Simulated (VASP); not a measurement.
# GaN (P6_3mc) in VASP: single point with LDA

Aim: the single point of GaN with LDA.

All numbers are computed with VASP 6.6.1; they aren't measurements. Logs are shortened: lines on timing, memory, paths and dates and some standing lists are left out, and cuts for length are marked.

### Step 1. The cell of the first run

The structure is hexagonal, space group P6_3mc (No. 186). The conventional cell has a = 3.190 Å, b = 3.190 Å, c = 5.190 Å, α = 90.00°, β = 90.00°, γ = 120.00°. Ga (site symmetry 3m) has 4 N at 1.95 to 1.96 Å within 2.6 Å. N (site symmetry 3m) has 4 Ga at 1.95 to 1.96 Å within 2.6 Å.

### Step 2. Single point, LDA

The input, INCAR:

```
ALGO = Normal
EDIFF = 1E-6
ENCUT = 600
GGA = CA
GGA_COMPAT = False
ISIF = 2
ISMEAR = 0
LASPH = True
LCHARG = False
LREAL = False
LWAVE = False
NBANDS = 26
NELM = 120
PREC = Accurate
SIGMA = 0.01
```

The input, KPOINTS:

```
k-points
0
Gamma
  8 8 6
```

The input, POSCAR:

```
GaN
1.0
    3.1900000000      0.0000000000      0.0000000000
   -1.5950000000      2.7626210381      0.0000000000
    0.0000000000      0.0000000000      5.1900000000
Ga N
2 2
Direct
    0.3333333333      0.6666666667      0.0000000000
    0.6666666667      0.3333333333      0.5000000000
    0.3333333333      0.6666666667      0.3770000000
    0.6666666667      0.3333333333      0.8770000000
```

Potentials or basis: VASP PAW LDA potentials, release 64 (Ga_d, N).

Started as:

```bash
$ cat potpaw_LDA.64/Ga_d/POTCAR potpaw_LDA.64/N/POTCAR > POTCAR
$ mpirun -np 1 vasp_std > vasp.out
```

OUTCAR:

```text
EDIFF = 1E-6
   ENCUT = 600
   GGA = CA
   ISIF = 2
   ISMEAR = 0
   LASPH = True
   LREAL = False
   NELM = 120
   PREC = Accurate

 ion  position               nearest neighbor table
   1  0.333  0.667  0.000-   4 1.95   4 1.95   4 1.95   3 1.96
   2  0.667  0.333  0.500-   3 1.95   3 1.95   3 1.95   4 1.96
   3  0.333  0.667  0.377-   2 1.95   2 1.95   2 1.95   1 1.96
   4  0.667  0.333  0.877-   1 1.95   1 1.95   1 1.95   2 1.96

  LATTYP: Found a hexagonal cell.
 ALAT       =     3.1900000000
 C/A-ratio  =     1.6269592476

  Lattice vectors:

 A1 = (   3.1900000000,   0.0000000000,   0.0000000000)
 A2 = (  -1.5950000000,   2.7626210381,   0.0000000000)
 A3 = (   0.0000000000,   0.0000000000,   5.1900000000)

Analysis of symmetry for initial positions (statically):
=====================================================================
 Subroutine PRICEL returns:
 Original cell was already a primitive cell.

 Routine SETGRP: Setting up the symmetry group for a
 hexagonal supercell.

 Subroutine GETGRP returns: Found 12 space group operations
 (whereof  6 operations were pure point group operations)
 out of a pool of 24 trial point group operations.

The static configuration has the point symmetry C_3v.
 The point group associated with its full space group is C_6v.

Analysis of symmetry for dynamics (positions and initial velocities):
=====================================================================
 Subroutine PRICEL returns:
 Original cell was already a primitive cell.

 Routine SETGRP: Setting up the symmetry group for a
 hexagonal supercell.

 Subroutine GETGRP returns: Found 12 space group operations
 (whereof  6 operations were pure point group operations)
 out of a pool of 24 trial point group operations.

The dynamic configuration has the point symmetry C_3v.
 The point group associated with its full space group is C_6v.

 Subroutine INISYM returns: Found 12 space group operations
 (whereof  6 operations are pure point group operations),
 and found     1 'primitive' translations

----------------------------------------------------------------------------------------

                                     Primitive cell

  volume of cell :      45.7382

  direct lattice vectors                    reciprocal lattice vectors
     3.190000000  0.000000000  0.000000000     0.313479624  0.180987545  0.000000000
    -1.595000000  2.762621038  0.000000000     0.000000000  0.361975090  0.000000000
     0.000000000  0.000000000  5.190000000     0.000000000  0.000000000  0.192678227

  length of vectors
     3.190000000  3.190000000  5.190000000     0.361975090  0.361975090  0.192678227

  position of ions in fractional coordinates (direct lattice)
     0.333333333  0.666666667  0.000000000
     0.666666667  0.333333333  0.500000000
     0.333333333  0.666666667  0.377000000
     0.666666667  0.333333333  0.877000000

  ion indices of the primitive-cell ions
   primitive index   ion index
                 1           1
                 2           2
                 3           3
                 4           4

----------------------------------------------------------------------------------------

 KPOINTS: k-points

Automatic generation of k-mesh.
 Grid dimensions read from file:
 generate k-points for:    8    8    6

 Generating k-lattice:

  Cartesian coordinates                     Fractional coordinates (reciprocal lattice)
     0.039184953  0.022623443  0.000000000     0.125000000  0.000000000  0.000000000
     0.000000000  0.045246886  0.000000000     0.000000000  0.125000000  0.000000000
     0.000000000  0.000000000  0.032113038     0.000000000  0.000000000  0.166666667

  Length of vectors
     0.045246886  0.045246886  0.032113038

  Shift w.r.t. Gamma in fractional coordinates (k-lattice)
     0.000000000  0.000000000  0.000000000

 Subroutine IBZKPT returns following result:
 ===========================================

 Found     40 irreducible k-points:

 Following reciprocal coordinates:
            Coordinates               Weight
  0.000000  0.000000  0.000000      1.000000
  0.125000 -0.000000  0.000000      6.000000
  0.250000 -0.000000  0.000000      6.000000
  0.375000 -0.000000  0.000000      6.000000
  0.500000 -0.000000  0.000000      3.000000
  0.125000  0.125000  0.000000      6.000000
[... 16 lines left out ...]
  0.250000 -0.000000  0.333333     12.000000
  0.375000 -0.000000  0.333333     12.000000
 [... further k-points ...]
   k-points           NKPTS =     40   k-points in BZ     NKDIM =     40   number of bands    NBANDS=     26
   number of dos      NEDOS =    301   number of ions     NIONS =      4
   total plane-waves  NPLWV =  32928
   dimension x,y,z NGX =    28 NGY =   28 NGZ =   42
   dimension x,y,z NGXF=    56 NGYF=   56 NGZF=   84
   ions per type =               2   2
   NGX,Y,Z   is equivalent  to a cutoff of  14.59, 14.59, 13.45 a.u.
   NGXF,Y,Z  is equivalent  to a cutoff of  29.18, 29.18, 26.91 a.u.
 SYSTEM =  unknown system
   PREC   = accura    normal or accurate (medium, high low for compatibility)
   ISTART =      0    job   : 0-new  1-cont  2-samecut
   ICHARG =      2    charge: 1-file 2-atom 10-const
   ISPIN  =      1    spin polarized calculation?
   LNONCOLLINEAR =      F non collinear calculations
   LSORBIT =      F    spin-orbit coupling
   LASPH  =      T    aspherical Exc in radial PAW
   ENCUT  =  600.0 eV  44.10 Ry    6.64 a.u.   6.37  6.37 10.37*2*pi/ulx,y,z
   NELM   =    120;   NELMIN=  2; NELMDL= -5     # of ELM steps
   EDIFF  = 0.1E-05   stopping-criterion for ELM
   LREAL  =      F    real-space projection
   EDIFFG = 0.1E-04   stopping-criterion for IOM
   NSW    =      0    number of steps for IOM
   IBRION =     -1    ionic relax: 0-MD 1-quasi-New 2-CG
   NFREE  =      0    steps in history (QN), initial steepest desc. (CG)
   ISIF   =      2    stress and relaxation
   ISYM   =      2    0-nonsym 1-usesym 2-fastsym
   POTIM  = 0.5000    time-step for ionic-motion
   TEBEG  =    0.0;   TEEND  =   0.0 temperature during run
   PSTRESS=    0.0 pullay stress
   NELECT =      36.0000    total number of electrons
   NUPDOWN=      -1.0000    fix difference up-down
   EMIN   =  10.00;   EMAX   =-10.00  energy-range for DOS
   EFERMI =   0.00;   METHOD = LEGACY
   ISMEAR =     0;   SIGMA  =   0.01  broadening in eV -4-tet -1-fermi 0-gaus
   EFERMI_NEDOS =   21; number of points for ismear=-14 and -15
   IALGO  =     38    algorithm
   IMIX   =      4    mixing-type and parameters
     AMIX     =   0.40;   BMIX     =  1.00
     AMIX_MAG =   1.60;   BMIX_MAG =  1.00
  volume/ion in A,a.u.               =      11.43        77.16
  Fermi-wavevector in a.u.,A,eV,Ry     =   1.511527  2.856372 31.085415  2.284714
  Thomas-Fermi vector in A             =   2.621572
   LORBIT       =      0    0 simple, 1 ext, 2 COOP (PROOUT), +10 PAW based schemes
   GGA     = CA    functional components
   LHFCALC =     F    Hartree Fock is set to
   AEXX    =    0.0000 exact exchange contribution
   IVDW    =     0    specifies the selected vdW correction
   LEPSILON=     F    determine dielectric tensor
   LRPA    =     F    only Hartree local field effects (RPA)
 non-spin polarized calculation
 Gauss-broadening in eV      SIGMA  =   0.01
  energy-cutoff  :      600.00
  volume of cell :       45.74
 maximum number of plane-waves:      1550
 NGX is ok and might be reduce to    28

 number of electron      35.9999996 magnetization

 Free energy of the ion-electron system (eV)
  ---------------------------------------------------
  ext. energy  EPLUGINS =         0.00000000
  ---------------------------------------------------
  free energy    TOTEN  =       -27.88915648 eV

  energy without entropy =      -27.88915648  energy(sigma->0) =      -27.88915648

 E-fermi :   5.1570     XC(G=0): -12.1154

 val. band max:        5.0531654839   @ k =   0.0000   0.0000   0.0000
 cond. band min:       6.9771628346   @ k =   0.0000   0.0000   0.0000
 fundamental gap:      1.9239973507
 Fermi energy:         5.1570493131

 k-point     1 :       0.0000    0.0000    0.0000
  band No.  band energies     occupation
      1     -10.7837      2.00000
      2      -9.9235      2.00000
      3      -8.4940      2.00000
      4      -8.4792      2.00000
      5      -8.4792      2.00000
      6      -8.4187      2.00000
[... 18 lines left out ...]
     25      16.5679      0.00000
     26      16.5679      0.00000

 k-point     2 :       0.1250   -0.0000    0.0000
  band No.  band energies     occupation
      1     -10.6331      2.00000
      2      -9.8893      2.00000
      3      -8.4774      2.00000
      4      -8.4579      2.00000
      5      -8.4281      2.00000
      6      -8.3988      2.00000
[... 18 lines left out ...]
     25      16.1229      0.00000
     26      16.8897      0.00000

 k-point     3 :       0.2500   -0.0000    0.0000
  band No.  band energies     occupation
      1     -10.2885      2.00000
      2      -9.8265      2.00000
      3      -8.4391      2.00000
      4      -8.4205      2.00000
      5      -8.3559      2.00000
      6      -8.3171      2.00000
[... 18 lines left out ...]
     25      16.3091      0.00000
     26      17.5607      0.00000

 k-point     4 :       0.3750   -0.0000    0.0000
  band No.  band energies     occupation
      1     -10.0131      2.00000
      2      -9.7883      2.00000
      3      -8.4264      2.00000
      4      -8.4067      2.00000
      5      -8.3207      2.00000
      6      -8.2646      2.00000
[... 18 lines left out ...]
     25      16.7659      0.00000
     26      18.0909      0.00000
[... 496 lines left out ...]
      1     -10.3631      2.00000
      2      -9.9800      2.00000
      3      -8.4590      2.00000
      4      -8.4473      2.00000
      5      -8.4262      2.00000
      6      -8.4125      2.00000
[... 18 lines left out ...]
     25      15.5895      0.00000
     26      16.1636      0.00000

 k-point    23 :       0.2500   -0.0000    0.3333
  band No.  band energies     occupation
      1     -10.0990      2.00000
      2      -9.8687      2.00000
      3      -8.4345      2.00000
      4      -8.3964      2.00000
      5      -8.3923      2.00000
      6      -8.3445      2.00000
[... 18 lines left out ...]
     25      16.0147      0.00000
     26      16.9806      0.00000

 k-point    24 :       0.3750   -0.0000    0.3333
  band No.  band energies     occupation
      1      -9.9077      2.00000
      2      -9.7974      2.00000
      3      -8.4386      2.00000
      4      -8.3833      2.00000
      5      -8.3645      2.00000
      6      -8.2834      2.00000
[... 18 lines left out ...]
     25      16.2270      0.00000
     26      17.7162      0.00000

 [... further k-points ...]

------------------------ aborting loop because EDIFF is reached ----------------------------------------

  FORCE on cell =-STRESS in cart. coord.  units (eV):
  Direction    XX          YY          ZZ          XY          YZ          ZX
  --------------------------------------------------------------------------------------
  -------------------------------------------------------------------------------------
  Total       -1.6176751     -1.6176751     -1.4807933      0.0000000      0.0000000     -0.0000000
  in kB      -56.6659968    -56.6659968    -51.8711261      0.0000000      0.0000000     -0.0000000
  external PRESSURE =     -55.0677066 kB  Pullay stress =       0.0000000 kB

 VOLUME and BASIS-vectors are now :
 -----------------------------------------------------------------------------
  energy-cutoff  :      600.00
  volume of cell :       45.74
      direct lattice vectors                 reciprocal lattice vectors
     3.190000000  0.000000000  0.000000000     0.313479624  0.180987545  0.000000000
    -1.595000000  2.762621038  0.000000000     0.000000000  0.361975090  0.000000000
     0.000000000  0.000000000  5.190000000     0.000000000  0.000000000  0.192678227

 POSITION                                       TOTAL-FORCE (eV/Angst)
 -----------------------------------------------------------------------------------
     -0.00000      1.84175      0.00000        -0.000000     -0.000000      0.010360
      1.59500      0.92087      2.59500         0.000000     -0.000000      0.010360
     -0.00000      1.84175      1.95663        -0.000000     -0.000000     -0.010360
      1.59500      0.92087      4.55163         0.000000      0.000000     -0.010360
 -----------------------------------------------------------------------------------
    total drift:                               -0.000000     -0.000000      0.000088

  FREE ENERGIE OF THE ION-ELECTRON SYSTEM (eV)
  ---------------------------------------------------
  free  energy   TOTEN  =       -27.8891564783 eV

  energy  without entropy=      -27.8891564783  energy(sigma->0) =      -27.88915648
```

Run time: 76 s. Hardware: 1 thread of Intel Xeon 8481C, shared host; peak memory 0.18 GiB.

What came out:

```
Free energy            : -27.8892 eV
Pressure               : -5.5 GPa
Largest force          : 0.010 eV/Å
Band gap on the k mesh : 1.92 eV
```

Forces in eV/Å, atoms in the order of the input:
```
Ga   0.000  0.000  0.010
Ga   0.000  0.000  0.010
N    0.000  0.000 -0.010
N    0.000  0.000 -0.010
```

Levels at points of the mesh, in eV from the valence-band top:
| k point | band 15 | band 16 | band 17 | band 18 | band 19 | band 20 | band 21 | band 22 |
| --- | --- | --- | --- | --- | --- | --- | --- | --- |
| (0.00, 0.00, 0.00) | -1.05 | -0.03 | 0.00 | 0.00 | 1.92 | 4.14 | 9.04 | 9.69 |
| (0.50, 0.00, 0.00) | -4.24 | -2.77 | -2.23 | -1.01 | 4.89 | 5.47 | 5.92 | 8.45 |
| (0.00, 0.00, 0.50) | -0.54 | -0.54 | -0.54 | -0.54 | 4.18 | 4.18 | 8.30 | 8.30 |
| (0.50, 0.00, 0.50) | -1.96 | -1.96 | -1.90 | -1.90 | 4.29 | 4.29 | 7.60 | 7.60 |

Caveat: the cell stands under tension.
